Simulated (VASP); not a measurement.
Write the native input for VASP 6.6.1 that does the following.

```
Task                   : single point
Functional             : r2SCAN
Potentials or basis    : VASP PAW PBE potentials, release 64 (Ga_d)
Cutoff                 : 520 eV
k mesh                 : 14 × 14 × 4
Occupations            : fermi-dirac, width 0.1 eV
Spin                   : no spin polarisation
Dipole correction      : no
Further INCAR settings : ALGO = Normal; EDIFF = 1e-06; NBANDS = 34
```

The system is Ga.

```xyz
4
Lattice="2.9852 0.0000 0.0000 -1.4926 2.5853 0.0000 0.0000 0.0000 9.2805" Properties=species:S:1:pos:R:3 pbc="T T T"
Ga    0.0000    0.0000    9.2805
Ga    0.0000    0.0000    4.6402
Ga    0.0000    1.7235    2.3201
Ga    1.4926    0.8618    6.9603
```

This isn't the form of Ga at room conditions, which is orthorhombic.

The input as run:

POSCAR

```
Ga
1.0
    2.9852186764      0.0000000000      0.0000000000
   -1.4926093382      2.5852752096      0.0000000000
    0.0000000000      0.0000000000      9.2804562161
Ga
4
Direct
    0.0000000000      0.0000000000      1.0000000000
    0.0000000000      0.0000000000      0.5000000000
    0.3333333333      0.6666666667      0.2500000000
    0.6666666667      0.3333333333      0.7500000000
```

INCAR.step1

```
SYSTEM = Ga
ALGO     = Normal         ! electronic algorithm
EDIFF    = 1E-4           ! SCF threshold, eV
ENCUT    = 520            ! plane-wave cutoff, eV
GGA      = PE             ! functional
ISMEAR   = -1             ! smearing method
LASPH    = .True.         ! aspherical terms in the spheres
LCHARG   = .False.        ! write CHGCAR
LREAL    = .False.        ! projectors in reciprocal space
LWAVE    = .True.         ! write WAVECAR
NBANDS   = 34             ! bands
NELM     = 60             ! most SCF steps
PREC     = Accurate       ! precision mode
SIGMA    = 0.1            ! smearing width, eV
```

INCAR.step2

```
SYSTEM = Ga
ALGO     = Normal         ! electronic algorithm
EDIFF    = 1E-6           ! SCF threshold, eV
ENCUT    = 520            ! plane-wave cutoff, eV
ISIF     = 2              ! what is computed and relaxed
ISMEAR   = -1             ! smearing method
ISTART   = 1            
LASPH    = .True.         ! aspherical terms in the spheres
LCHARG   = .False.        ! write CHGCAR
LMIXTAU  = .True.       
LREAL    = .False.        ! projectors in reciprocal space
LWAVE    = .False.        ! write WAVECAR
METAGGA  = R2SCAN         ! meta-GGA
NBANDS   = 34             ! bands
NELM     = 60             ! most SCF steps
PREC     = Accurate       ! precision mode
SIGMA    = 0.1            ! smearing width, eV
```

KPOINTS

```
k-points
0
Gamma
  14 14 4
  0 0 0
```

Potentials or basis: VASP PAW PBE potentials, release 64 (Ga_d).

Launch:

```sh
$ cat potpaw_PBE.64/Ga_d/POTCAR > POTCAR
$ cp INCAR.step1 INCAR
$ mpirun -np 1 vasp_std > vasp.out
$ cp INCAR.step2 INCAR
$ mpirun -np 1 vasp_std > vasp.out
```

Results of the run:

* Pressure: 0.2 GPa
* Band gap on the k mesh: zero (bands 26 and 27 overlap by 6.92 eV)

Caveat: the PAW data sets were made with another functional, which shifts forces and pressure a little.

Run time: 3.9 min on 1 thread of Intel(R) Xeon(R) 6975P-C (Granite Rapids), with other jobs on the host, peak memory 0.28 GiB.
